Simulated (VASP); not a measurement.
**LiF: single point with LDA**

LiF:

```xyz
2
Lattice="1.9274 1.9274 0.0000 -1.9274 1.9274 0.0000 0.0000 1.9274 1.9274" Properties=species:S:1:pos:R:3 pbc="T T T"
Li    0.0000    0.0000    0.0000
F     0.0000    1.9274    0.0000
```

| Property | Result |
| --- | --- |
| Program | VASP 6.6.1 |
| Task | single point |
| Functional | LDA |
| Potentials or basis | VASP PAW LDA potentials, release 64 (Li_sv, F) |
| Cutoff | 750 eV |
| k mesh | 10 × 10 × 10 |
| Occupations | gaussian, width 0.01 eV |
| Spin | no spin polarisation |
| Dipole correction | no |
| Further INCAR settings | ALGO = Normal; EDIFF = 1e-06; NBANDS = 12 |

| Item | Value |
| --- | --- |
| Pressure | 3.4 GPa |
| Band gap on the k mesh | 10.11 eV |

Levels at points of the mesh, in eV from the valence-band top:
| k point | band 3 | band 4 | band 5 | band 6 | band 7 | band 8 |
| --- | --- | --- | --- | --- | --- | --- |
| (0.00, 0.00, 0.00) | 0.00 | 0.00 | 0.00 | 10.11 | 25.20 | 25.20 |
| (0.50, 0.00, 0.00) | -3.00 | -0.28 | -0.28 | 11.08 | 17.99 | 19.44 |
| (0.50, 0.50, 0.00) | -3.74 | -1.25 | -1.25 | 15.70 | 16.63 | 18.78 |

It took 5.3 s on 1 thread of Intel Xeon 8481C (shared host), peak memory 0.13 GiB.

Caveat: the cell stands under pressure. A k mesh can miss the band edges.
